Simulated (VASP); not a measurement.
Set up this calculation in VASP 6.6.1, as the native input.

```
Task                   : single point
Functional             : RPBE
Potentials or basis    : VASP PAW PBE potentials, release 64 (H)
Cutoff                 : 520 eV
k mesh                 : 1 × 1 × 1
Occupations            : fermi-dirac, width 0.01 eV
Spin                   : collinear spin, ferromagnetic start
Starting moments       : [1.0] μB
Dipole correction      : no
Further INCAR settings : ALGO = Normal; EDIFF = 1e-07; NBANDS = 10; ISYM = 0
```

The structure of H lies in POSCAR:

```
H
1.0
   14.0000000000      0.0000000000      0.0000000000
    0.0000000000     14.4000000000      0.0000000000
    0.0000000000      0.0000000000     14.8000000000
H
1
Direct
    0.5000000000      0.5000000000      0.5000000000
```

The input as run:

INCAR

```
SYSTEM = H
PREC = Accurate
ENCUT = 520
EDIFF = 1E-7
ISMEAR = -1
SIGMA = 0.01
LREAL = .False.
LASPH = .True.
NELM = 150
ALGO = Normal
ISIF = 2
LWAVE = .False.
LCHARG = .True.
ISPIN = 2
MAGMOM = 1
LORBIT = 11
GGA = RP
LELF = .True.
LVHAR = .True.
NBANDS = 10
ISYM = 0
```

KPOINTS

```
Automatic mesh
0
Gamma
  1 1 1
  0 0 0
```

Potentials or basis: VASP PAW PBE potentials, release 64 (H).

Command:

```console
$ cat potpaw_PBE.64/H/POTCAR > POTCAR
$ mpirun -np 1 vasp_gam > vasp.out
```

It gave:

```yaml
Pressure: 0.0 GPa
Band_gap_on_the_k_mesh: 7.49 eV
Net_moment: 1.00 μB per cell
Site_moments: H +0.38 μB
Valence_electrons_inside_the_program's_atomic_spheres: H 0.38
```

Caveat: the PAW data sets were made with another functional, which shifts forces and pressure a little.

Wall time 7.7 min on 1 thread of Intel(R) Xeon(R) Platinum 8559C (Emerald Rapids) (shared host), peak memory 2.7 GiB.
